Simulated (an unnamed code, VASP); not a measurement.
**One calculation of LiNbO3, two programs**

```xyz
10
Lattice="2.5689 1.4832 4.4546 -2.5689 1.4832 4.4546 0.0000 -2.9663 4.4546" Properties=species:S:1:pos:R:3 pbc="T T T"
Li    0.0000    0.0000   10.0228
Li    0.0000    0.0000    3.3409
Nb    0.0000    0.0000    6.6819
Nb    0.0000    0.0000    0.0000
O    -0.6668    1.4832    7.7955
O    -0.9510   -1.3191    7.7955
O     1.6179   -0.1641    7.7955
O     0.9510    1.3191    5.5682
O     0.6668   -1.4832    5.5682
O    -1.6179    0.1641    5.5682
```

Change from the starting cell: z stretched by -1 %, ions relaxed.

Alike in both runs: functional PBE; k mesh 7 × 7 × 7; occupations fermi-dirac, width 0.02 eV; no spin polarisation.

The unnamed code relaxed the structure, and its values are those at the end. VASP's run is a single point on that final structure, the one shown.

|  | VASP | unnamed code |
| --- | --- | --- |
| version | VASP 6.6.1 | unnamed code |
| potentials or method | VASP PAW PBE potentials, release 64 (Li_sv, Nb_sv, O) | plane-wave PAW, scalar-relativistic |
| plane-wave cutoff (eV) | 520 | 420 |
| valence electrons in the cell | 68 | 68 |

The unnamed code gave:

- gap on the k mesh at the Fermi level (eV): 2.66
- rms of the force components (eV/Å): 0.000

**Question.** Which values does VASP return?

**Answer.** gap on the k mesh at the Fermi level (eV): 2.65; rms of the force components (eV/Å): 0.014.

The functional is the same, so the differences come from potentials, cutoffs and numerics. The unnamed code's warnings: stress scf threshold loose.

Noted on VASP's run: the cutoff is under 1.25 times that of the potentials, so the pressure is a little rough.

Time and hardware:

|  | unnamed code | VASP |
| --- | --- | --- |
| wall time | 9.4 s | not given |
| run on | 4 threads | 1 core |
| processor | Arm Neoverse V1 | Intel Xeon Platinum 8488C (Sapphire Rapids) |
| launch command | `dft run input.yaml --threads 4 --pin off --max-ram 8192MiB --backend cpu --events-out ev --progress --plain --runs-dir out` | `mpirun -np 1 vasp_std > vasp.out` |

Each time is that of a single run on a host shared with other jobs, which can slow it. The unnamed code's time covers its whole relaxation, of 3 steps. The unnamed code was a development build.
